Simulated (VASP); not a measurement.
# SiF (Pm-3m) in VASP: notebook

The runs below take SiF through relaxation of cell and atoms, single point, with PBE.

Everything below comes from runs of VASP 6.6.1. Logs are shortened: lines on timing, memory, paths and dates and some standing lists are left out, and cuts for length are marked.

### Step 1. The cell of the first run

Symmetry: Pm-3m, No. 221, cubic system. Conventional cell: a = 3.293 Å, b = 3.293 Å, c = 3.293 Å, α = 90.00°, β = 90.00°, γ = 90.00°. Si (site symmetry m-3m) has 8 F at 2.85 Å and 6 Si at 3.29 Å within 3.8 Å. Within 3.8 Å of F (site symmetry m-3m) lie 8 Si at 2.85 Å and 6 F at 3.29 Å.

### Step 2. Relaxation of cell and atoms, PBE, collinear spin, ferromagnetic start

INCAR reads:

```
ALGO = Normal
EDIFF = 1E-7
EDIFFG = -0.04
ENCUT = 600
GGA = PE
GGA_COMPAT = F
IBRION = 2
ISIF = 3
ISMEAR = 0
ISPIN = 2
LASPH = T
LCHARG = F
LORBIT = 11
LREAL = F
LWAVE = F
MAGMOM = 0 1
NELM = 200
NELMIN = 4
NSW = 90
PREC = Accurate
SIGMA = 0.1
```

KPOINTS reads:

```
k-points
0
Gamma
  6 6 6
```

POSCAR reads:

```
SiF
1.0
    3.2928852300      0.0000000000      0.0000000000
    0.0000000000      3.2928852300      0.0000000000
    0.0000000000      0.0000000000      3.2928852300
Si F
1 1
Direct
    0.5000000000      0.5000000000      0.5000000000
    0.0000000000      0.0000000000      0.0000000000
```

Potentials or basis: VASP PAW PBE potentials, release 64 (Si, F).

Run with:

```bash
> cat potpaw_PBE.64/Si/POTCAR potpaw_PBE.64/F/POTCAR > POTCAR
> mpirun -np 1 vasp_std > vasp.out
```

OUTCAR:

```text
EDIFF = 1E-7
   EDIFFG = -0.04
   ENCUT = 600
   GGA = PE
   IBRION = 2
   ISIF = 3
   ISMEAR = 0
   ISPIN = 2
   LASPH = T
   LORBIT = 11
   LREAL = F
   NELM = 200
   NELMIN = 4
   NSW = 90
   PREC = Accurate

 ion  position               nearest neighbor table
   1  0.500  0.500  0.500-
   2  0.000  0.000  0.000-

  LATTYP: Found a simple cubic cell.
 ALAT       =     3.2928852300

  Lattice vectors:

 A1 = (   3.2928852300,   0.0000000000,   0.0000000000)
 A2 = (   0.0000000000,   3.2928852300,   0.0000000000)
 A3 = (   0.0000000000,   0.0000000000,   3.2928852300)

Analysis of symmetry for initial positions (statically):
=====================================================================
 Subroutine PRICEL returns:
 Original cell was already a primitive cell.

 Routine SETGRP: Setting up the symmetry group for a
 simple cubic supercell.

 Subroutine GETGRP returns: Found 48 space group operations
[... 9 lines left out ...]

 Routine SETGRP: Setting up the symmetry group for a
 simple cubic supercell.

 Subroutine GETGRP returns: Found 48 space group operations
 (whereof 48 operations were pure point group operations)
 out of a pool of 48 trial point group operations.

The dynamic configuration has the point symmetry O_h .

Analysis of structural, dynamic, and magnetic symmetry:
=====================================================================
 Subroutine PRICEL returns:
 Original cell was already a primitive cell.

 Routine SETGRP: Setting up the symmetry group for a
 simple cubic supercell.

 Subroutine GETGRP returns: Found 48 space group operations
 (whereof 48 operations were pure point group operations)
 out of a pool of 48 trial point group operations.

The overall configuration has the point symmetry O_h .

 Subroutine INISYM returns: Found 48 space group operations
[... 5 lines left out ...]
                                     Primitive cell

  volume of cell :      35.7051

  direct lattice vectors                    reciprocal lattice vectors
     3.292885230  0.000000000  0.000000000     0.303685045  0.000000000  0.000000000
     0.000000000  3.292885230  0.000000000     0.000000000  0.303685045  0.000000000
     0.000000000  0.000000000  3.292885230     0.000000000  0.000000000  0.303685045

  length of vectors
     3.292885230  3.292885230  3.292885230     0.303685045  0.303685045  0.303685045
[... 59 lines left out ...]
   number of dos      NEDOS =    301   number of ions     NIONS =      2
   total plane-waves  NPLWV =  21952
   dimension x,y,z NGX =    28 NGY =   28 NGZ =   28
   dimension x,y,z NGXF=    56 NGYF=   56 NGZF=   56
   ions per type =               1   1
   NGX,Y,Z   is equivalent  to a cutoff of  14.14, 14.14, 14.14 a.u.
   NGXF,Y,Z  is equivalent  to a cutoff of  28.27, 28.27, 28.27 a.u.
 SYSTEM =  unknown system
   PREC   = accura    normal or accurate (medium, high low for compatibility)
   ISTART =      0    job   : 0-new  1-cont  2-samecut
   ICHARG =      2    charge: 1-file 2-atom 10-const
   ISPIN  =      2    spin polarized calculation?
   LNONCOLLINEAR =      F non collinear calculations
   LSORBIT =      F    spin-orbit coupling
   LASPH  =      T    aspherical Exc in radial PAW
   ENCUT  =  600.0 eV  44.10 Ry    6.64 a.u.   6.58  6.58  6.58*2*pi/ulx,y,z
   NELM   =    200;   NELMIN=  4; NELMDL= -5     # of ELM steps
   EDIFF  = 0.1E-06   stopping-criterion for ELM
   LREAL  =      F    real-space projection
   EDIFFG = -.4E-01   stopping-criterion for IOM
   NSW    =     90    number of steps for IOM
   IBRION =      2    ionic relax: 0-MD 1-quasi-New 2-CG
   NFREE  =      1    steps in history (QN), initial steepest desc. (CG)
   ISIF   =      3    stress and relaxation
   ISYM   =      2    0-nonsym 1-usesym 2-fastsym
   POTIM  = 0.5000    time-step for ionic-motion
   TEBEG  =    0.0;   TEEND  =   0.0 temperature during run
   PSTRESS=    0.0 pullay stress
   NELECT =      11.0000    total number of electrons
   NUPDOWN=      -1.0000    fix difference up-down
   EMIN   =  10.00;   EMAX   =-10.00  energy-range for DOS
   EFERMI =   0.00;   METHOD = LEGACY
   ISMEAR =     0;   SIGMA  =   0.10  broadening in eV -4-tet -1-fermi 0-gaus
   EFERMI_NEDOS =   21; number of points for ismear=-14 and -15
   IALGO  =     38    algorithm
   IMIX   =      4    mixing-type and parameters
     AMIX     =   0.40;   BMIX     =  1.00
     AMIX_MAG =   1.60;   BMIX_MAG =  1.00
  volume/ion in A,a.u.               =      17.85       120.47
  Fermi-wavevector in a.u.,A,eV,Ry     =   1.105679  2.089431 16.633482  1.222526
  Thomas-Fermi vector in A             =   2.242170
   LORBIT       =     11    0 simple, 1 ext, 2 COOP (PROOUT), +10 PAW based schemes
   GGA     = PE    functional components
   LHFCALC =     F    Hartree Fock is set to
   AEXX    =    0.0000 exact exchange contribution
   IVDW    =     0    specifies the selected vdW correction
   LEPSILON=     F    determine dielectric tensor
   LRPA    =     F    only Hartree local field effects (RPA)
 conjugate gradient relaxation of ions
 spin polarized calculation
 Gauss-broadening in eV      SIGMA  =   0.10
  energy-cutoff  :      600.00
  volume of cell :       35.71
 maximum number of plane-waves:      1222
 NGX is ok and might be reduce to    28
   NGX = 13   NGY = 13   NGZ = 13

--------------------------------------- Ionic step        1  -------------------------------------------

 number of electron      11.0000016 magnetization      -0.0001792

 number of electron      11.0000016 magnetization       0.0004974

 Free energy of the ion-electron system (eV)
  ---------------------------------------------------
  ext. energy  EPLUGINS =         0.00000000
  ---------------------------------------------------
  free energy    TOTEN  =        -7.42519243 eV

  energy without entropy =       -7.40826239  energy(sigma->0) =       -7.41672741

 E-fermi :   3.2217     XC(G=0):  -9.2092

 val. band max:        3.1972327994   @ k =   0.5000   0.3333   0.0000
 cond. band min:       3.2232458453   @ k =   0.5000   0.3333   0.1667
 fundamental gap:      0.0260130459
 Fermi energy:         3.2216545940
[... 1162 lines left out ...]
--------------------------------------- Ionic step        4  -------------------------------------------

 number of electron      11.0000004 magnetization       0.0002628

 Free energy of the ion-electron system (eV)
  ---------------------------------------------------
  ext. energy  EPLUGINS =         0.00000000
  ---------------------------------------------------
  free energy    TOTEN  =        -7.75314593 eV

  energy without entropy =       -7.74221147  energy(sigma->0) =       -7.74767870

 E-fermi :   5.8158     XC(G=0): -10.3146

 val. band max:        5.6988197900   @ k =   0.5000   0.3333   0.3333
 cond. band min:       5.8272902125   @ k =   0.5000   0.3333   0.0000
 fundamental gap:      0.1284704225
 Fermi energy:         5.8157572714
[... 552 lines left out ...]
  FREE ENERGIE OF THE ION-ELECTRON SYSTEM (eV)
  ---------------------------------------------------
  free  energy   TOTEN  =        -7.7531459345 eV

  energy  without entropy=       -7.7422114680  energy(sigma->0) =       -7.74767870

 reached required accuracy - stopping structural energy minimisation

 total charge

# of ion       s       p       d       tot
------------------------------------------
    1        0.989   0.457   0.000   1.445
    2        1.758   4.246   0.000   6.004
--------------------------------------------------
tot          2.746   4.703   0.000   7.449

 magnetization (x)

# of ion       s       p       d       tot
------------------------------------------
    1        0.000   0.000   0.000   0.000
    2        0.000   0.000   0.000   0.000
--------------------------------------------------
tot          0.000   0.000   0.000   0.000
```

Wall time 82 s (1 thread of AMD EPYC 7R13, shared host); peak memory 0.14 GiB.

What came out:

```yaml
Free_energy: -7.7531 eV
Relaxed_volume: 13.85 Å³/atom
Relaxed_cell: a = 3.026 Å, b = 3.026 Å, c = 3.026 Å, α = 90.00°, β = 90.00°, γ = 90.00°
Space_group_after_relaxing_to_0.05_Å: Pm-3m (No. 221)
Energy_gained_by_relaxing: 164.0 meV/atom
Ionic_steps: 4
Pressure_after_relaxing: 0.1 GPa
Net_moment: 0.00 μB per cell
Valence_electrons_inside_the_program's_atomic_spheres: Si 1.45; F 6.00
```

The path:
| step | energy change (eV) | largest force (eV/Å) | pressure (GPa) | volume (Å³) |
| --- | --- | --- | --- | --- |
| 1 | 0.0000 | 0.0000 | -10.46 | 35.71 |
| 2 | -0.2907 | 0.0000 | -4.85 | 30.02 |
| 3 | -0.3276 | 0.0000 | -0.52 | 27.93 |
| 4 | -0.3280 | 0.0000 | 0.08 | 27.71 |

Final structure:
```
CELL_PARAMETERS angstrom
3.02603 0.00000 0.00000
0.00000 3.02603 0.00000
0.00000 0.00000 3.02603
ATOMIC_POSITIONS crystal
Si 0.50000 0.50000 0.50000
F 0.00000 0.00000 0.00000
```

Caveat: the volume moved by over 15 % at a fixed basis, so the end points are rough.

(Part 1 of 2 ends here.)
